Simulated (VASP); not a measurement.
Set up this calculation in VASP 6.6.1, as the native input.

| Property | Result |
| --- | --- |
| Task | relaxation of cell and atoms |
| Functional | PBE |
| Potentials or basis | VASP PAW PBE potentials, release 64 (Cr_pv) |
| Cutoff | 600 eV |
| k mesh | 18 × 18 × 18 |
| Occupations | gaussian, width 0.1 eV |
| Spin | no spin polarisation |
| Dipole correction | no |
| Further INCAR settings | ALGO = Fast; EDIFF = 1e-07; IBRION = 2; EDIFFG = -0.01; NSW = 100; ISIF = 3 |

The structure of Cr lies in POSCAR:

```
Cr
1.0
    2.3412147518      0.0000000000      0.0000000000
    0.0000000000      2.3412147518      0.0000000000
    0.0000000000      0.0000000000      2.3412147518
Cr
1
Direct
    0.0000000000      0.0000000000      0.0000000000
```

One way to write it, as run:

INCAR

```
PREC = Accurate
ENCUT = 600
EDIFF = 1E-7
ISMEAR = 0
SIGMA = 0.1
LREAL = False
LASPH = True
NELM = 60
ALGO = Fast
ISIF = 3
LWAVE = False
LCHARG = False
GGA = PE
IBRION = 2
NSW = 100
EDIFFG = -0.01
```

KPOINTS

```
regular mesh
0
Gamma
  18 18 18
```

Potentials or basis: VASP PAW PBE potentials, release 64 (Cr_pv).

Launch:

```bash
$ cat potpaw_PBE.64/Cr_pv/POTCAR > POTCAR
$ mpirun -np 1 vasp_std > vasp.out
```

It gave:

The relaxed volume is 12.78 Å³/atom and the relaxed cell is a = 2.338 Å, b = 2.338 Å, c = 2.338 Å, α = 90.00°, β = 90.00°, γ = 90.00°. The space group after relaxing (to 0.05 Å) is Pm-3m (No. 221) and the energy gained by relaxing is 0.1 meV/atom. The ionic steps are 3 and the pressure after relaxing is 0.0 GPa. The band gap on the k mesh is zero (band 6 reaches 10.72 eV, above the bottom of band 7 at 9.04 eV).

Caveat: the run has no spin polarisation.

It took 68 s on 1 thread of Intel(R) Xeon(R) Platinum 8259CL CPU @ 2.50GHz (Skylake/Cascade Lake), on a shared host, peak memory 0.16 GiB.
